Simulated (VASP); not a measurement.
# InAs (sol2) (Imm2) in VASP: further runs

InAs (sol2) is run at these levels: PBEsol; tasks: single point.

Everything below comes from runs of VASP 6.6.1. Logs are shortened: lines on timing, memory, paths and dates and some standing lists are left out, and cuts for length are marked.

### Step 1. The cell of the first run

Symmetry: Imm2, No. 44, orthorhombic system. Conventional cell: a = 4.262 Å, b = 4.315 Å, c = 6.103 Å, α = 90.00°, β = 90.00°, γ = 90.00°. Within 3.5 Å of In (site symmetry mm2) lie 4 As at 2.63 to 2.64 Å. As (site symmetry mm2) has 4 In at 2.63 to 2.64 Å within 3.5 Å.

### Step 2. Single point, PBEsol (strained cell)

Contents of INCAR:

```
ALGO     = Normal         # electronic algorithm
EDIFF    = 1E-6           # SCF threshold, eV
ENCUT    = 500            # plane-wave cutoff, eV
GGA      = PS             # functional
GGA_COMPAT= F            
ISIF     = 2              # what is computed and relaxed
ISMEAR   = 0              # smearing method
LASPH    = T              # aspherical terms in the spheres
LCHARG   = F              # write CHGCAR
LREAL    = F              # projectors in reciprocal space
LWAVE    = F              # write WAVECAR
NBANDS   = 16             # bands
NELM     = 120            # most SCF steps
PREC     = Accurate       # precision mode
SIGMA    = 0.1            # smearing width, eV
```

Contents of KPOINTS:

```
k-points
0
Gamma
  10 10 10
```

Contents of POSCAR:

```
InAs
1.0
   -0.0190243216      3.0324768599      3.0515011815
    3.0324768599     -0.0190243216      3.0515011815
    3.0134525383      3.0134525383      0.0000000000
In As
1 1
Direct
   -0.0010790904     -0.0010790904      0.0010790904
    0.2510790904      0.2510790904      0.2489209096
```

Potentials or basis: VASP PAW PBE potentials, release 64 (In_d, As).

The run is started by

```console
$ cat potpaw_PBE.64/In_d/POTCAR potpaw_PBE.64/As/POTCAR > POTCAR
$ mpirun -np 1 vasp_std > vasp.out
```

OUTCAR:

```text
EDIFF = 1E-6
   ENCUT = 500
   GGA = PS
   ISIF = 2
   ISMEAR = 0
   LASPH = T
   LREAL = F
   NELM = 120
   PREC = Accurate

 ion  position               nearest neighbor table
   1  0.999  0.999  0.001-   2 2.63   2 2.63   2 2.64   2 2.64
   2  0.251  0.251  0.249-   1 2.63   1 2.63   1 2.64   1 2.64

  LATTYP: Found a body centered orthorhombic cell.
 ALAT       =     4.2616654492
 B/A-ratio  =     1.0126262626
 C/A-ratio  =     1.4320697942

  Lattice vectors:

 A1 = (   0.0190243216,  -3.0324768599,  -3.0515011815)
 A2 = (  -0.0190243216,   3.0324768599,  -3.0515011815)
 A3 = (   3.0324768599,  -0.0190243216,   3.0515011815)

Analysis of symmetry for initial positions (statically):
=====================================================================
 Subroutine PRICEL returns:
 Original cell was already a primitive cell.

 Routine SETGRP: Setting up the symmetry group for a
 body centered orthorhombic supercell.

 Subroutine GETGRP returns: Found  4 space group operations
 (whereof  4 operations were pure point group operations)
 out of a pool of  8 trial point group operations.

The static configuration has the point symmetry C_2v.

Analysis of symmetry for dynamics (positions and initial velocities):
=====================================================================
 Subroutine PRICEL returns:
 Original cell was already a primitive cell.

 Routine SETGRP: Setting up the symmetry group for a
 body centered orthorhombic supercell.

 Subroutine GETGRP returns: Found  4 space group operations
 (whereof  4 operations were pure point group operations)
 out of a pool of  8 trial point group operations.

The dynamic configuration has the point symmetry C_2v.

 Subroutine INISYM returns: Found  4 space group operations
 (whereof  4 operations are pure point group operations),
 and found     1 'primitive' translations

----------------------------------------------------------------------------------------

                                     Primitive cell

  volume of cell :      56.1205

  direct lattice vectors                    reciprocal lattice vectors
    -0.019024322  3.032476860  3.051501181    -0.163853779  0.163853779  0.163853779
     3.032476860 -0.019024322  3.051501181     0.163853779 -0.163853779  0.163853779
     3.013452538  3.013452538  0.000000000     0.165922640  0.165922640 -0.163853779

  length of vectors
     4.302085226  4.302085226  4.261665449     0.283803070  0.283803070  0.286196970

  position of ions in fractional coordinates (direct lattice)
     0.998920910  0.998920910  0.001079090
     0.251079090  0.251079090  0.248920910

  ion indices of the primitive-cell ions
   primitive index   ion index
                 1           1
                 2           2

----------------------------------------------------------------------------------------

 KPOINTS: k-points

Automatic generation of k-mesh.
 Grid dimensions read from file:
 generate k-points for:   10   10   10

 Generating k-lattice:

  Cartesian coordinates                     Fractional coordinates (reciprocal lattice)
    -0.016385378  0.016385378  0.016385378     0.100000000  0.000000000  0.000000000
     0.016385378 -0.016385378  0.016385378     0.000000000  0.100000000  0.000000000
     0.016592264  0.016592264 -0.016385378    -0.000000000 -0.000000000  0.100000000

  Length of vectors
     0.028380307  0.028380307  0.028619697

  Shift w.r.t. Gamma in fractional coordinates (k-lattice)
     0.000000000  0.000000000  0.000000000

 Subroutine IBZKPT returns following result:
 ===========================================

 Found    171 irreducible k-points:

 Following reciprocal coordinates:
            Coordinates               Weight
  0.000000  0.000000  0.000000      1.000000
  0.100000  0.000000  0.000000      4.000000
  0.200000  0.000000  0.000000      4.000000
  0.300000 -0.000000  0.000000      4.000000
  0.400000 -0.000000  0.000000      4.000000
  0.500000  0.000000  0.000000      2.000000
[... 16 lines left out ...]
  0.300000  0.300000  0.000000      2.000000
  0.400000  0.300000  0.000000      4.000000
 [... further k-points ...]
   k-points           NKPTS =    171   k-points in BZ     NKDIM =    171   number of bands    NBANDS=     16
   number of dos      NEDOS =    301   number of ions     NIONS =      2
   total plane-waves  NPLWV =  32768
   dimension x,y,z NGX =    32 NGY =   32 NGZ =   32
   dimension x,y,z NGXF=    64 NGYF=   64 NGZF=   64
   ions per type =               1   1
   NGX,Y,Z   is equivalent  to a cutoff of  12.37, 12.37, 12.48 a.u.
   NGXF,Y,Z  is equivalent  to a cutoff of  24.73, 24.73, 24.97 a.u.
 SYSTEM =  unknown system
   PREC   = accura    normal or accurate (medium, high low for compatibility)
   ISTART =      0    job   : 0-new  1-cont  2-samecut
   ICHARG =      2    charge: 1-file 2-atom 10-const
   ISPIN  =      1    spin polarized calculation?
   LNONCOLLINEAR =      F non collinear calculations
   LSORBIT =      F    spin-orbit coupling
   LASPH  =      T    aspherical Exc in radial PAW
   ENCUT  =  500.0 eV  36.75 Ry    6.06 a.u.   7.84  7.84  7.77*2*pi/ulx,y,z
   NELM   =    120;   NELMIN=  2; NELMDL= -5     # of ELM steps
   EDIFF  = 0.1E-05   stopping-criterion for ELM
   LREAL  =      F    real-space projection
[... 7 lines left out ...]
   TEBEG  =    0.0;   TEEND  =   0.0 temperature during run
   PSTRESS=    0.0 pullay stress
   NELECT =      18.0000    total number of electrons
   NUPDOWN=      -1.0000    fix difference up-down
   EMIN   =  10.00;   EMAX   =-10.00  energy-range for DOS
   EFERMI =   0.00;   METHOD = LEGACY
   ISMEAR =     0;   SIGMA  =   0.10  broadening in eV -4-tet -1-fermi 0-gaus
   EFERMI_NEDOS =   21; number of points for ismear=-14 and -15
   IALGO  =     38    algorithm
   IMIX   =      4    mixing-type and parameters
     AMIX     =   0.40;   BMIX     =  1.00
     AMIX_MAG =   1.60;   BMIX_MAG =  1.00
  volume/ion in A,a.u.               =      28.06       189.36
  Fermi-wavevector in a.u.,A,eV,Ry     =   1.120620  2.117665 17.086061  1.255790
  Thomas-Fermi vector in A             =   2.257268
   LORBIT       =      0    0 simple, 1 ext, 2 COOP (PROOUT), +10 PAW based schemes
   GGA     = PS    functional components
   LHFCALC =     F    Hartree Fock is set to
   AEXX    =    0.0000 exact exchange contribution
   IVDW    =     0    specifies the selected vdW correction
   LEPSILON=     F    determine dielectric tensor
   LRPA    =     F    only Hartree local field effects (RPA)
 non-spin polarized calculation
 Gauss-broadening in eV      SIGMA  =   0.10
  energy-cutoff  :      500.00
  volume of cell :       56.12
 maximum number of plane-waves:      1440
   NGX = 15   NGY = 15   NGZ = 15

 number of electron      17.9999993 magnetization

 Free energy of the ion-electron system (eV)
  ---------------------------------------------------
  ext. energy  EPLUGINS =         0.00000000
  ---------------------------------------------------
  free energy    TOTEN  =        -8.48836407 eV

  energy without entropy =       -8.48816626  energy(sigma->0) =       -8.48826517

 E-fermi :   4.2749     XC(G=0):  -9.2188

 val. band max:        4.2745390039   @ k =   0.0000   0.0000   0.0000
 cond. band min:       5.0121551861   @ k =  -0.0000  -0.0000   0.5000
 fundamental gap:      0.7376161822
 Fermi energy:         4.2748803904

 k-point     1 :       0.0000    0.0000    0.0000
  band No.  band energies     occupation
      1     -10.0820      2.00000
      2     -10.0799      2.00000
      3     -10.0796      2.00000
      4      -9.9591      2.00000
      5      -9.9585      2.00000
      6      -7.5718      2.00000
[... 8 lines left out ...]
     15      13.7927      0.00000
     16      13.9023      0.00000

 k-point     2 :       0.1000    0.0000    0.0000
  band No.  band energies     occupation
      1     -10.0930      2.00000
      2     -10.0774      2.00000
      3     -10.0763      2.00000
      4      -9.9592      2.00000
      5      -9.9586      2.00000
      6      -7.4707      2.00000
[... 8 lines left out ...]
     15      13.0717      0.00000
     16      13.1900      0.00000

 k-point     3 :       0.2000    0.0000    0.0000
  band No.  band energies     occupation
      1     -10.1242      2.00000
      2     -10.0686      2.00000
      3     -10.0675      2.00000
      4      -9.9588      2.00000
      5      -9.9582      2.00000
      6      -7.1840      2.00000
[... 8 lines left out ...]
     15      12.6242      0.00000
     16      12.7396      0.00000

 k-point     4 :       0.3000   -0.0000    0.0000
  band No.  band energies     occupation
      1     -10.1602      2.00000
      2     -10.0591      2.00000
      3     -10.0581      2.00000
      4      -9.9566      2.00000
      5      -9.9561      2.00000
      6      -6.7673      2.00000
[... 8 lines left out ...]
     15      12.8923      0.00000
     16      13.0190      0.00000

 k-point     5 :       0.4000   -0.0000    0.0000
  band No.  band energies     occupation
      1     -10.1877      2.00000
      2     -10.0530      2.00000
      3     -10.0520      2.00000
      4      -9.9532      2.00000
      5      -9.9528      2.00000
      6      -6.3458      2.00000
[... 8 lines left out ...]
     15      13.8533      0.00000
     16      13.9802      0.00000

 k-point     6 :       0.5000    0.0000    0.0000
  band No.  band energies     occupation
      1     -10.1979      2.00000
      2     -10.0510      2.00000
      3     -10.0500      2.00000
      4      -9.9516      2.00000
      5      -9.9511      2.00000
      6      -6.1514      2.00000
[... 8 lines left out ...]
     15      14.7719      0.00000
     16      14.9092      0.00000

 k-point     7 :       0.1000    0.1000    0.0000
  band No.  band energies     occupation
      1     -10.1028      2.00000
      2     -10.0729      2.00000
      3     -10.0723      2.00000
      4      -9.9611      2.00000
      5      -9.9571      2.00000
      6      -7.4367      2.00000
[... 8 lines left out ...]
     15      12.3904      0.00000
     16      14.0087      0.00000

 k-point     8 :       0.2000    0.1000    0.0000
  band No.  band energies     occupation
      1     -10.1282      2.00000
      2     -10.0650      2.00000
      3     -10.0639      2.00000
      4      -9.9634      2.00000
      5      -9.9551      2.00000
      6      -7.2115      2.00000
[... 8 lines left out ...]
     15      13.2021      0.00000
     16      13.6399      0.00000

 k-point     9 :       0.3000    0.1000    0.0000
  band No.  band energies     occupation
      1     -10.1599      2.00000
      2     -10.0574      2.00000
      3     -10.0540      2.00000
      4      -9.9635      2.00000
      5      -9.9528      2.00000
      6      -6.8353      2.00000
[... 8 lines left out ...]
     15      13.2273      0.00000
     16      13.6918      0.00000
[... 172 lines left out ...]
 k-point    19 :       0.5000    0.2000    0.0000
  band No.  band energies     occupation
      1     -10.2129      2.00000
      2     -10.0393      2.00000
      3     -10.0325      2.00000
      4      -9.9668      2.00000
      5      -9.9484      2.00000
      6      -6.0009      2.00000
[... 8 lines left out ...]
     15      14.7820      0.00000
     16      15.0756      0.00000

 k-point    20 :      -0.4000    0.2000    0.0000
  band No.  band energies     occupation
      1     -10.2107      2.00000
      2     -10.0416      2.00000
      3     -10.0347      2.00000
      4      -9.9606      2.00000
      5      -9.9537      2.00000
      6      -5.9499      2.00000
[... 8 lines left out ...]
     15      13.6593      0.00000
     16      14.5515      0.00000

 k-point    21 :      -0.3000    0.2000    0.0000
  band No.  band energies     occupation
      1     -10.1956      2.00000
      2     -10.0452      2.00000
      3     -10.0418      2.00000
      4      -9.9598      2.00000
      5      -9.9562      2.00000
      6      -6.2247      2.00000
[... 8 lines left out ...]
     15      13.6157      0.00000
     16      14.9786      0.00000

 k-point    22 :      -0.2000    0.2000    0.0000
  band No.  band energies     occupation
      1     -10.1713      2.00000
      2     -10.0527      2.00000
      3     -10.0510      2.00000
      4      -9.9628      2.00000
      5      -9.9544      2.00000
      6      -6.6265      2.00000
[... 8 lines left out ...]
     15      13.8262      0.00000
     16      14.5715      0.00000

 k-point    23 :       0.3000    0.3000    0.0000
  band No.  band energies     occupation
      1     -10.2052      2.00000
      2     -10.0305      2.00000
      3     -10.0283      2.00000
      4      -9.9807      2.00000
      5      -9.9451      2.00000
      6      -6.4927      2.00000
[... 8 lines left out ...]
     15      14.8163      0.00000
     16      15.8666      0.00000

 k-point    24 :       0.4000    0.3000    0.0000
  band No.  band energies     occupation
      1     -10.2247      2.00000
      2     -10.0213      2.00000
      3     -10.0212      2.00000
      4      -9.9834      2.00000
      5      -9.9429      2.00000
      6      -6.1534      2.00000
[... 8 lines left out ...]
     15      15.2719      0.00000
     16      16.0671      0.00000

 [... further k-points ...]

------------------------ aborting loop because EDIFF is reached ----------------------------------------

  FORCE on cell =-STRESS in cart. coord.  units (eV):
  Direction    XX          YY          ZZ          XY          YZ          ZX
  --------------------------------------------------------------------------------------
  -------------------------------------------------------------------------------------
  Total        0.1492967      0.1492967      0.0737448      0.1548645      0.0000000      0.0000000
  in kB        4.2622548      4.2622548      2.1053314      4.4212098      0.0000000      0.0000000
  external PRESSURE =       3.5432803 kB  Pullay stress =       0.0000000 kB

 VOLUME and BASIS-vectors are now :
 -----------------------------------------------------------------------------
  energy-cutoff  :      500.00
  volume of cell :       56.12
      direct lattice vectors                 reciprocal lattice vectors
    -0.019024322  3.032476860  3.051501181    -0.163853779  0.163853779  0.163853779
     3.032476860 -0.019024322  3.051501181     0.163853779 -0.163853779  0.163853779
     3.013452538  3.013452538  0.000000000     0.165922640  0.165922640 -0.163853779

 POSITION                                       TOTAL-FORCE (eV/Angst)
 -----------------------------------------------------------------------------------
      3.01345      3.01345      6.09642         0.000000      0.000000     -0.000325
      1.50673      1.50673      1.53234        -0.000000     -0.000000      0.000325
 -----------------------------------------------------------------------------------
    total drift:                               -0.000000     -0.000000     -0.000309

  FREE ENERGIE OF THE ION-ELECTRON SYSTEM (eV)
  ---------------------------------------------------
  free  energy   TOTEN  =        -8.4883640687 eV

  energy  without entropy=       -8.4881662643  energy(sigma->0) =       -8.48826517
```

Wall time 98 s (1 thread of AMD EPYC 7R43 (Zen 3), shared host); peak memory 0.26 GiB.

Results:

```yaml
Free_energy: -8.4884 eV
Pressure: 0.4 GPa
```

Caveat: the cell differs from its parent crystal (strained cell); the PAW data sets were made with another functional, which shifts forces and pressure a little; spin-orbit coupling is left out, which moves the levels of the heavy elements.

(Part 1 of 2 ends here.)
